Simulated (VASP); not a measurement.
# Sr (Im-3m) in VASP: a series of runs

The runs below take Sr through single point, with PBE.

Program: VASP 6.6.1. These are calculated values, not measurements. Logs are shortened: lines on timing, memory, paths and dates and some standing lists are left out, and cuts for length are marked.

## 1. The cell of the first run

Symmetry: Im-3m, No. 229, cubic system. The conventional cell has a = 4.850 Å, b = 4.850 Å, c = 4.850 Å, α = 90.00°, β = 90.00°, γ = 90.00°. Sr (site symmetry m-3m) has 14 Sr at 4.20 to 4.85 Å within 5.5 Å.

This isn't the form of Sr at room conditions, which is fcc.

## 2. Single point, PBE

File INCAR:

```
SYSTEM = Sr
  ALGO = Normal
  EDIFF = 1E-6
  ENCUT = 520
  GGA = PE
  ISIF = 2
  ISMEAR = -1
  LASPH = .True.
  LCHARG = .False.
  LREAL = .False.
  LWAVE = .False.
  NBANDS = 11
  NELM = 100
  PREC = Accurate
  SIGMA = 0.05
```

File KPOINTS:

```
k-points
0
Gamma
  8 8 8
  0 0 0
```

File POSCAR:

```
Sr
1.0
   -2.4250000000      2.4250000000      2.4250000000
    2.4250000000     -2.4250000000      2.4250000000
    2.4250000000      2.4250000000     -2.4250000000
Sr
1
Direct
    0.0000000000      0.0000000000      0.0000000000
```

Potentials or basis: VASP PAW PBE potentials, release 64 (Sr_sv).

The run is started by

```console
$ cat potpaw_PBE.64/Sr_sv/POTCAR > POTCAR
$ mpirun -np 1 vasp_std > vasp.out
```

OUTCAR:

```text
SYSTEM = Sr
   EDIFF = 1E-6
   ENCUT = 520
   GGA = PE
   ISIF = 2
   ISMEAR = -1
   LASPH = .True.
   LREAL = .False.
   NELM = 100
   PREC = Accurate

 ion  position               nearest neighbor table
   1  0.000  0.000  0.000-

  LATTYP: Found a body centered cubic cell.
 ALAT       =     4.8500000000

  Lattice vectors:

 A1 = (  -2.4250000000,   2.4250000000,   2.4250000000)
 A2 = (   2.4250000000,  -2.4250000000,   2.4250000000)
 A3 = (   2.4250000000,   2.4250000000,  -2.4250000000)

Analysis of symmetry for initial positions (statically):
=====================================================================
 Subroutine PRICEL returns:
 Original cell was already a primitive cell.

 Routine SETGRP: Setting up the symmetry group for a
 body centered cubic supercell.

 Subroutine GETGRP returns: Found 48 space group operations
 (whereof 48 operations were pure point group operations)
 out of a pool of 48 trial point group operations.

The static configuration has the point symmetry O_h .

Analysis of symmetry for dynamics (positions and initial velocities):
=====================================================================
 Subroutine PRICEL returns:
 Original cell was already a primitive cell.

 Routine SETGRP: Setting up the symmetry group for a
 body centered cubic supercell.

 Subroutine GETGRP returns: Found 48 space group operations
 (whereof 48 operations were pure point group operations)
 out of a pool of 48 trial point group operations.

The dynamic configuration has the point symmetry O_h .

 Subroutine INISYM returns: Found 48 space group operations
 (whereof 48 operations are pure point group operations),
 and found     1 'primitive' translations

----------------------------------------------------------------------------------------

                                     Primitive cell

  volume of cell :      57.0421

  direct lattice vectors                    reciprocal lattice vectors
    -2.425000000  2.425000000  2.425000000     0.000000000  0.206185567  0.206185567
     2.425000000 -2.425000000  2.425000000     0.206185567  0.000000000  0.206185567
     2.425000000  2.425000000 -2.425000000     0.206185567  0.206185567  0.000000000

  length of vectors
     4.200223208  4.200223208  4.200223208     0.291590425  0.291590425  0.291590425

  position of ions in fractional coordinates (direct lattice)
[... 80 lines left out ...]
   NSW    =      0    number of steps for IOM
   IBRION =     -1    ionic relax: 0-MD 1-quasi-New 2-CG
   NFREE  =      0    steps in history (QN), initial steepest desc. (CG)
   ISIF   =      2    stress and relaxation
   ISYM   =      2    0-nonsym 1-usesym 2-fastsym
   POTIM  = 0.5000    time-step for ionic-motion
   TEBEG  =    0.0;   TEEND  =   0.0 temperature during run
   PSTRESS=    0.0 pullay stress
   NELECT =      10.0000    total number of electrons
   NUPDOWN=      -1.0000    fix difference up-down
   EMIN   =  10.00;   EMAX   =-10.00  energy-range for DOS
   EFERMI =   0.00;   METHOD = LEGACY
   ISMEAR =    -1;   SIGMA  =   0.05  broadening in eV -4-tet -1-fermi 0-gaus
   EFERMI_NEDOS =   21; number of points for ismear=-14 and -15
   IALGO  =     38    algorithm
   IMIX   =      4    mixing-type and parameters
     AMIX     =   0.40;   BMIX     =  1.00
     AMIX_MAG =   1.60;   BMIX_MAG =  1.00
  volume/ion in A,a.u.               =      57.04       384.94
  Fermi-wavevector in a.u.,A,eV,Ry     =   0.916241  1.731445 11.422060  0.839498
  Thomas-Fermi vector in A             =   2.041074
   LORBIT       =      0    0 simple, 1 ext, 2 COOP (PROOUT), +10 PAW based schemes
   GGA     = PE    functional components
   LHFCALC =     F    Hartree Fock is set to
   AEXX    =    0.0000 exact exchange contribution
   IVDW    =     0    specifies the selected vdW correction
   LEPSILON=     F    determine dielectric tensor
   LRPA    =     F    only Hartree local field effects (RPA)
 non-spin polarized calculation
  energy-cutoff  :      520.00
  volume of cell :       57.04
 maximum number of plane-waves:      1566
   NGX = 15   NGY = 15   NGZ = 15

 number of electron      10.0000000 magnetization

 Free energy of the ion-electron system (eV)
  ---------------------------------------------------
  ext. energy  EPLUGINS =         0.00000000
  ---------------------------------------------------
  free energy    TOTEN  =        -1.63223354 eV

  energy without entropy =       -1.62331448  energy(sigma->0) =       -1.62777401

 E-fermi :   1.4591     XC(G=0):  -7.2384

 val. band max:        1.4010737172   @ k =   0.5000   0.5000   0.3750
 cond. band min:       1.4658400409   @ k =   0.5000   0.5000   0.3750
 fundamental gap:      0.0647663237
 Fermi energy:         1.4591008426

 k-point     1 :       0.0000    0.0000    0.0000
  band No.  band energies     occupation
      1     -35.2241      2.00000
      2     -17.1160      2.00000
      3     -17.1160      2.00000
      4     -17.1160      2.00000
      5      -2.1219      2.00000
      6       3.7932      0.00000
      7       3.7932      0.00000
      8       3.7932      0.00000
      9       5.0733      0.00000
     10       5.0733      0.00000
     11       9.4014      0.00000
[... 309 lines left out ...]
 k-point    24 :      -0.3750    0.3750    0.2500
  band No.  band energies     occupation
      1     -35.2080      2.00000
      2     -17.2456      2.00000
      3     -17.1988      2.00000
      4     -17.1811      2.00000
      5       0.5704      2.00000
      6       2.0358      0.00002
      7       3.5405      0.00000
      8       3.6644      0.00000
      9       4.8803      0.00000
     10       5.6426      0.00000
     11       7.8860      0.00000

 [... further k-points ...]

------------------------ aborting loop because EDIFF is reached ----------------------------------------

  FORCE on cell =-STRESS in cart. coord.  units (eV):
  Direction    XX          YY          ZZ          XY          YZ          ZX
  --------------------------------------------------------------------------------------
  -------------------------------------------------------------------------------------
  Total       -0.2069554     -0.2069554     -0.2069554     -0.0000000     -0.0000000      0.0000000
  in kB       -5.8128893     -5.8128893     -5.8128893     -0.0000000     -0.0000000      0.0000000
  external PRESSURE =      -5.8128893 kB  Pullay stress =       0.0000000 kB

 VOLUME and BASIS-vectors are now :
 -----------------------------------------------------------------------------
  energy-cutoff  :      520.00
  volume of cell :       57.04
      direct lattice vectors                 reciprocal lattice vectors
    -2.425000000  2.425000000  2.425000000     0.000000000  0.206185567  0.206185567
     2.425000000 -2.425000000  2.425000000     0.206185567  0.000000000  0.206185567
     2.425000000  2.425000000 -2.425000000     0.206185567  0.206185567  0.000000000

 POSITION                                       TOTAL-FORCE (eV/Angst)
 -----------------------------------------------------------------------------------
      0.00000      0.00000      0.00000        -0.000000     -0.000000     -0.000000
 -----------------------------------------------------------------------------------
    total drift:                                0.000000      0.000000     -0.000000

  FREE ENERGIE OF THE ION-ELECTRON SYSTEM (eV)
  ---------------------------------------------------
  free  energy   TOTEN  =        -1.6322335388 eV

  energy  without entropy=       -1.6233144844  energy(sigma->0) =       -1.62777401
```

OSZICAR:

```text
N       E                     dE             d eps       ncg     rms          rms(c)
DAV:   1     0.367841675024E+02    0.36784E+02   -0.45326E+03   638   0.771E+02
DAV:   2    -0.368586836263E-01   -0.36821E+02   -0.36203E+02   760   0.154E+02
DAV:   3    -0.155175661978E+01   -0.15149E+01   -0.14979E+01   884   0.236E+01
DAV:   4    -0.162676220673E+01   -0.75006E-01   -0.74898E-01   879   0.471E+00
DAV:   5    -0.162727943290E+01   -0.51723E-03   -0.51713E-03   864   0.415E-01    0.105E+01
DAV:   6    -0.162993296320E+01   -0.26535E-02   -0.69456E-03   778   0.932E-01    0.588E+00
DAV:   7    -0.163211294995E+01   -0.21800E-02   -0.11982E-02   692   0.122E+00    0.292E-01
DAV:   8    -0.163219388372E+01   -0.80934E-04   -0.14537E-03   994   0.224E-01    0.697E-02
DAV:   9    -0.163221620520E+01   -0.22321E-04   -0.16008E-05   770   0.364E-02    0.298E-02
DAV:  10    -0.163223420185E+01   -0.17997E-04   -0.74237E-06   784   0.198E-02    0.641E-03
DAV:  11    -0.163223353883E+01    0.66301E-06   -0.46494E-07   678   0.485E-03
   1 F= -.16322335E+01 E0= -.16277740E+01  d E =-.891905E-02
```

stdout:

```text
POSCAR found type information on POSCAR Sr
 POSCAR found :  1 types and       1 ions
 scaLAPACK will be used
 LDA part: xc-table for (Slater+PW92), standard interpolation
 POSCAR, INCAR and KPOINTS ok, starting setup
 FFT: planning ... GRIDC
 FFT: planning ... GRID_SOFT
 FFT: planning ... GRID
 WAVECAR not read
 entering main loop
```

Wall time 10 s (1 thread of Intel Xeon Platinum 8259CL at 2.50GHz (Skylake/Cascade Lake), shared host); peak memory 0.17 GiB.

What came out:

* Free energy: -1.6322 eV
* Pressure: -0.6 GPa
* Band gap on the k mesh: zero (bands 5 and 6 overlap by 0.42 eV)

Levels at points of the mesh, in eV from the Fermi level:
| k point | band 1 | band 2 | band 3 | band 4 | band 5 | band 6 | band 7 | band 8 | band 9 | band 10 |
| --- | --- | --- | --- | --- | --- | --- | --- | --- | --- | --- |
| (0.00, 0.00, 0.00) | -36.68 | -18.58 | -18.58 | -18.58 | -3.58 | 2.33 | 2.33 | 2.33 | 3.61 | 3.61 |
| (0.50, 0.00, 0.00) | -36.67 | -18.75 | -18.63 | -18.57 | -0.98 | 0.18 | 1.22 | 3.42 | 4.08 | 5.24 |
| (0.50, 0.50, 0.50) | -36.66 | -18.70 | -18.70 | -18.70 | -0.08 | -0.08 | 3.48 | 3.48 | 3.48 | 4.86 |

[end of part 1 of 2]

The gap in the log of VASP goes by the Fermi energy; the results here count the filled bands.